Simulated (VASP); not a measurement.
# HgTe (F-43m) in VASP: single point with PBE+D3(BJ)

Aim: the single point of HgTe with PBE+D3(BJ).

All numbers are computed with VASP 6.6.1; they aren't measurements. Logs are shortened: lines on timing, memory, paths and dates and some standing lists are left out, and cuts for length are marked.

### 1 The cell of the first run

Symmetry: F-43m, No. 216, cubic system. Conventional cell: a = 6.429 Å, b = 6.429 Å, c = 6.429 Å, α = 90.00°, β = 90.00°, γ = 90.00°. Within 3.7 Å of Hg (site symmetry -43m) lie 4 Te at 2.78 Å. Within 3.7 Å of Te (site symmetry -43m) lie 4 Hg at 2.78 Å.

### 2 Single point, PBE+D3(BJ)

INCAR reads:

```
SYSTEM = HgTe
PREC = Accurate
ENCUT = 500
EDIFF = 1E-6
ISMEAR = 0
SIGMA = 0.05
LREAL = .FALSE.
LASPH = .TRUE.
NELM = 120
ALGO = Normal
ISIF = 2
LWAVE = .FALSE.
LCHARG = .FALSE.
GGA = PE
IVDW = 12
NBANDS = 16
GGA_COMPAT = .FALSE.
```

KPOINTS reads:

```
regular mesh
0
G
  6 6 6
  0 0 0
```

POSCAR reads:

```
HgTe
1.0
    0.0000000000      3.2145000000      3.2145000000
    3.2145000000      0.0000000000      3.2145000000
    3.2145000000      3.2145000000      0.0000000000
Hg Te
1 1
Direct
    0.0000000000      0.0000000000      0.0000000000
    0.2500000000      0.2500000000      0.2500000000
```

Potentials or basis: VASP PAW PBE potentials, release 64 (Hg, Te).

Command:

```sh
> cat potpaw_PBE.64/Hg/POTCAR potpaw_PBE.64/Te/POTCAR > POTCAR
> mpirun -np 1 vasp_std > vasp.out
```

OUTCAR:

```text
SYSTEM = HgTe
   PREC = Accurate
   ENCUT = 500
   EDIFF = 1E-6
   ISMEAR = 0
   LREAL = .FALSE.
   LASPH = .TRUE.
   NELM = 120
   ISIF = 2
   GGA = PE
   IVDW = 12
 IVDW          = 12

 ion  position               nearest neighbor table
   1  0.000  0.000  0.000-   2 2.78   2 2.78   2 2.78   2 2.78
   2  0.250  0.250  0.250-   1 2.78   1 2.78   1 2.78   1 2.78

  LATTYP: Found a face centered cubic cell.
 ALAT       =     6.4290000000

  Lattice vectors:

 A1 = (   0.0000000000,   3.2145000000,   3.2145000000)
 A2 = (   3.2145000000,   0.0000000000,   3.2145000000)
 A3 = (   3.2145000000,   3.2145000000,   0.0000000000)

Analysis of symmetry for initial positions (statically):
=====================================================================
 Subroutine PRICEL returns:
 Original cell was already a primitive cell.

 Routine SETGRP: Setting up the symmetry group for a
 face centered cubic supercell.

 Subroutine GETGRP returns: Found 24 space group operations
 (whereof 24 operations were pure point group operations)
 out of a pool of 48 trial point group operations.

The static configuration has the point symmetry T_d .

Analysis of symmetry for dynamics (positions and initial velocities):
=====================================================================
 Subroutine PRICEL returns:
 Original cell was already a primitive cell.

 Routine SETGRP: Setting up the symmetry group for a
 face centered cubic supercell.

 Subroutine GETGRP returns: Found 24 space group operations
 (whereof 24 operations were pure point group operations)
 out of a pool of 48 trial point group operations.

The dynamic configuration has the point symmetry T_d .

 Subroutine INISYM returns: Found 24 space group operations
 (whereof 24 operations are pure point group operations),
 and found     1 'primitive' translations

----------------------------------------------------------------------------------------

                                     Primitive cell

  volume of cell :      66.4309

  direct lattice vectors                    reciprocal lattice vectors
     0.000000000  3.214500000  3.214500000    -0.155545186  0.155545186  0.155545186
     3.214500000  0.000000000  3.214500000     0.155545186 -0.155545186  0.155545186
     3.214500000  3.214500000  0.000000000     0.155545186  0.155545186 -0.155545186

  length of vectors
     4.545989496  4.545989496  4.545989496     0.269412165  0.269412165  0.269412165

[... 70 lines left out ...]
   NELM   =    120;   NELMIN=  2; NELMDL= -5     # of ELM steps
   EDIFF  = 0.1E-05   stopping-criterion for ELM
   LREAL  =      F    real-space projection
   EDIFFG = 0.1E-04   stopping-criterion for IOM
   NSW    =      0    number of steps for IOM
   IBRION =     -1    ionic relax: 0-MD 1-quasi-New 2-CG
   NFREE  =      0    steps in history (QN), initial steepest desc. (CG)
   ISIF   =      2    stress and relaxation
   ISYM   =      2    0-nonsym 1-usesym 2-fastsym
   POTIM  = 0.5000    time-step for ionic-motion
   TEBEG  =    0.0;   TEEND  =   0.0 temperature during run
   PSTRESS=    0.0 pullay stress
   NELECT =      18.0000    total number of electrons
   NUPDOWN=      -1.0000    fix difference up-down
   EMIN   =  10.00;   EMAX   =-10.00  energy-range for DOS
   EFERMI =   0.00;   METHOD = LEGACY
   ISMEAR =     0;   SIGMA  =   0.05  broadening in eV -4-tet -1-fermi 0-gaus
   EFERMI_NEDOS =   21; number of points for ismear=-14 and -15
   IALGO  =     38    algorithm
   IMIX   =      4    mixing-type and parameters
     AMIX     =   0.40;   BMIX     =  1.00
     AMIX_MAG =   1.60;   BMIX_MAG =  1.00
  volume/ion in A,a.u.               =      33.22       224.15
  Fermi-wavevector in a.u.,A,eV,Ry     =   1.059357  2.001894 15.268958  1.122237
  Thomas-Fermi vector in A             =   2.194699
   LORBIT       =      0    0 simple, 1 ext, 2 COOP (PROOUT), +10 PAW based schemes
   GGA     = PE    functional components
   LHFCALC =     F    Hartree Fock is set to
   AEXX    =    0.0000 exact exchange contribution
   IVDW    =    12    specifies the selected vdW correction
   LEPSILON=     F    determine dielectric tensor
   LRPA    =     F    only Hartree local field effects (RPA)
 non-spin polarized calculation
 Gauss-broadening in eV      SIGMA  =   0.05
  energy-cutoff  :      500.00
  volume of cell :       66.43
 maximum number of plane-waves:      1700
 NGX is ok and might be reduce to    36

 number of electron      18.0000000 magnetization

 Free energy of the ion-electron system (eV)
  ---------------------------------------------------
  ext. energy  EPLUGINS =         0.00000000
  ---------------------------------------------------
  free energy    TOTEN  =        -3.54384144 eV

  energy without entropy =       -3.54348435  energy(sigma->0) =       -3.54366289

 E-fermi :   3.2929     XC(G=0):  -8.8157

 val. band max:        3.2776719028   @ k =   0.0000   0.0000   0.0000
 cond. band min:       3.9819785706   @ k =   0.5000   0.0000   0.0000
 fundamental gap:      0.7043066678
 Fermi energy:         3.2929003818

 k-point     1 :       0.0000    0.0000    0.0000
  band No.  band energies     occupation
      1      -8.8281      2.00000
      2      -4.1782      2.00000
      3      -4.1782      2.00000
      4      -4.1782      2.00000
      5      -3.6290      2.00000
      6      -3.6290      2.00000
[... 281 lines left out ...]
      3      -3.8817      2.00000
      4      -3.7553      2.00000
      5      -3.6119      2.00000
      6      -3.0229      2.00000
[... 8 lines left out ...]
     15      14.1908      0.00000
     16      14.4845      0.00000

------------------------ aborting loop because EDIFF is reached ----------------------------------------

 Edisp (eV)   -0.73415

 E8    (eV) :    -0.3337

  FORCE on cell =-STRESS in cart. coord.  units (eV):
  Direction    XX          YY          ZZ          XY          YZ          ZX
  --------------------------------------------------------------------------------------
  -------------------------------------------------------------------------------------
  Total       1.08959     1.08959     1.08959    -0.00000     0.00000    -0.00000
  in kB      26.27874    26.27874    26.27874    -0.00000     0.00000    -0.00000
  external pressure =       26.28 kB  Pullay stress =        0.00 kB

 VOLUME and BASIS-vectors are now :
 -----------------------------------------------------------------------------
  energy-cutoff  :      500.00
  volume of cell :       66.43
      direct lattice vectors                 reciprocal lattice vectors
     0.000000000  3.214500000  3.214500000    -0.155545186  0.155545186  0.155545186
     3.214500000  0.000000000  3.214500000     0.155545186 -0.155545186  0.155545186
     3.214500000  3.214500000  0.000000000     0.155545186  0.155545186 -0.155545186

 POSITION                                       TOTAL-FORCE (eV/Angst)
 -----------------------------------------------------------------------------------
      0.00000      0.00000      0.00000         0.000000      0.000000      0.000000
      1.60725      1.60725      1.60725        -0.000000     -0.000000     -0.000000
 -----------------------------------------------------------------------------------
    total drift:                                0.000000      0.000000     -0.000000

  FREE ENERGIE OF THE ION-ELECTRON SYSTEM (eV)
  ---------------------------------------------------
  free  energy   TOTEN  =        -4.2779953842 eV

  energy  without entropy=       -4.2776382955  energy(sigma->0) =       -4.27781684
```

OSZICAR:

```text
N       E                     dE             d eps       ncg     rms          rms(c)
DAV:   1     0.105720853193E+03    0.10572E+03   -0.77976E+03   512   0.938E+02
DAV:   2    -0.104547703340E+00   -0.10583E+03   -0.98183E+02   600   0.228E+02
DAV:   3    -0.372647366490E+01   -0.36219E+01   -0.36129E+01   632   0.435E+01
DAV:   4    -0.376057522936E+01   -0.34102E-01   -0.34100E-01   776   0.388E+00
DAV:   5    -0.376065442942E+01   -0.79200E-04   -0.79199E-04   640   0.178E-01    0.796E+00
DAV:   6    -0.355272201607E+01    0.20793E+00   -0.40478E-01   576   0.866E+00    0.625E+00
DAV:   7    -0.354461694049E+01    0.81051E-02   -0.10577E-01   584   0.223E+00    0.223E+00
DAV:   8    -0.354377866232E+01    0.83828E-03   -0.11791E-02   568   0.125E+00    0.560E-01
DAV:   9    -0.354379763491E+01   -0.18973E-04   -0.77073E-04   624   0.326E-01    0.138E-01
DAV:  10    -0.354382781800E+01   -0.30183E-04   -0.91942E-05   624   0.849E-02    0.501E-02
DAV:  11    -0.354384415125E+01   -0.16333E-04   -0.41382E-05   584   0.512E-02    0.445E-02
DAV:  12    -0.354384170729E+01    0.24440E-05   -0.49835E-06   616   0.215E-02    0.219E-02
DAV:  13    -0.354384143707E+01    0.27023E-06   -0.81436E-07   440   0.479E-03
   1 F= -.42779954E+01 E0= -.42778168E+01  d E =-.357089E-03
```

It took 15 s on 1 thread of Intel Xeon 8481C, shared host; peak memory 0.21 GiB.

What came out:

* Free energy: -4.2780 eV
* Pressure: 2.6 GPa
* Band gap on the k mesh: zero (filled and empty bands touch)
* Dispersion energy per atom: -0.367 eV

Caveat: semilocal functionals underestimate gaps, and a narrow one can read as zero; spin-orbit coupling is left out, which moves the levels of the heavy elements.

The gap in the log of VASP goes by the Fermi energy; the results here count the filled bands.